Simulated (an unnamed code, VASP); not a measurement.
# One calculation of TiOsC4N4, two programs

```
CELL_PARAMETERS angstrom
5.81691 0.00000 0.00000
0.00000 5.81691 0.00000
0.00000 0.00000 5.81691
ATOMIC_POSITIONS crystal
Ti 0.50000 0.50000 0.50000
Os 0.00000 0.00000 0.00000
C 0.18947 0.18947 0.18947
C 0.18947 0.81053 0.81053
C 0.81053 0.18947 0.81053
C 0.81053 0.81053 0.18947
N 0.30910 0.30910 0.30910
N 0.30910 0.69090 0.69090
N 0.69090 0.30910 0.69090
N 0.69090 0.69090 0.30910
```

Alike in both runs: functional PBE; k mesh 8 × 8 × 8; occupations gaussian, width 0.1 eV; no spin polarisation.

The unnamed code relaxed the structure, and its values are those at the end. VASP's run is a single point on that final structure, the one shown.

|  | VASP | unnamed code |
| --- | --- | --- |
| version | VASP 6.6.1 | unnamed code |
| potentials or method | VASP PAW PBE potentials, release 64 (Ti_sv, Os, C, N) | scalar-relativistic, plane waves, PAW |
| plane-wave cutoff (eV) | 520 | 420 |
| valence electrons in the cell | 56 | 64 |

The unnamed code gave:

* gap on the k mesh at the Fermi level (eV): none
* pressure (GPa): 0.0
* rms of the force components (eV/Å): 0.005

**Question.** Estimate VASP's values.

**Answer.** gap on the k mesh at the Fermi level (eV): none; pressure (GPa): 0.5; rms of the force components (eV/Å): 0.075.

A gap of «none» marks a metal or a gap that the smearing closes. The functional is the same, so the differences come from potentials, cutoffs and numerics. VASP's potentials hold 56 valence electrons a cell and the unnamed code's 64, so a difference there can come from the potentials and not from the codes.

Neither program's run includes spin-orbit coupling. Noted on VASP's run: the standard files for N, O and F lose accuracy on very short bonds.

Cost of the runs:

- unnamed code: 29 s of wall time on 1 thread of an Intel Xeon 6975P-C (Granite Rapids), started by `dft run input.yaml --threads 1 --pin off --max-ram 2560MiB --backend cpu --events-out ev --progress --plain --runs-dir out`.

Each time is that of a single run on a host shared with other jobs, which can slow it. The unnamed code's time covers its whole relaxation, of 2 steps. The unnamed code was a development build. These times show the scale of the cost.
